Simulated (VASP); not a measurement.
Na3LaO3, 7 atoms in the cell. The structure is trigonal, space group R-3m (No. 166). Conventional cell: a = 6.586 Å, b = 6.586 Å, c = 10.174 Å, α = 90.00°, β = 90.00°, γ = 120.00°. Na (site symmetry 2/m) has 4 O at 2.31 to 2.55 Å within 3.1 Å. Within 2.7 Å of La (site symmetry -3m) lie 2 O at 2.07 Å. O (site symmetry -3m) has 6 Na at 2.55 Å and 2 O at 3.02 Å within 3.4 Å. Within 2.7 Å of O (site symmetry 3m) lie 1 La at 2.07 Å and 3 Na at 2.31 Å. The cell was generated, and may not be a known phase.

* Program: VASP 6.6.1
* Task: single point
* Functional: PBE
* Potentials or basis: VASP PAW PBE potentials, release 64 (Na_pv, La, O)
* Cutoff: 600 eV
* k mesh: 3 × 3 × 3
* Occupations: gaussian, width 0.15 eV
* Spin: no spin polarisation
* Dipole correction: no
* Further INCAR settings: ALGO = Normal; EDIFF = 1e-06; NBANDS = 34

Potentials or basis: VASP PAW PBE potentials, release 64 (Na_pv, La, O).

Command:

```sh
$ cat potpaw_PBE.64/Na_pv/POTCAR potpaw_PBE.64/La/POTCAR potpaw_PBE.64/O/POTCAR > POTCAR
$ mpirun -np 1 vasp_std > vasp.out
```

Hardware: 1 thread of Intel Xeon 8481C, with other jobs on the host.

Problem. Estimate the wall time of this run.

Solution. It took 88 s on 1 thread of Intel Xeon 8481C, on a shared host, peak memory 0.27 GiB. Counts: scf iterations 18, k points 6.
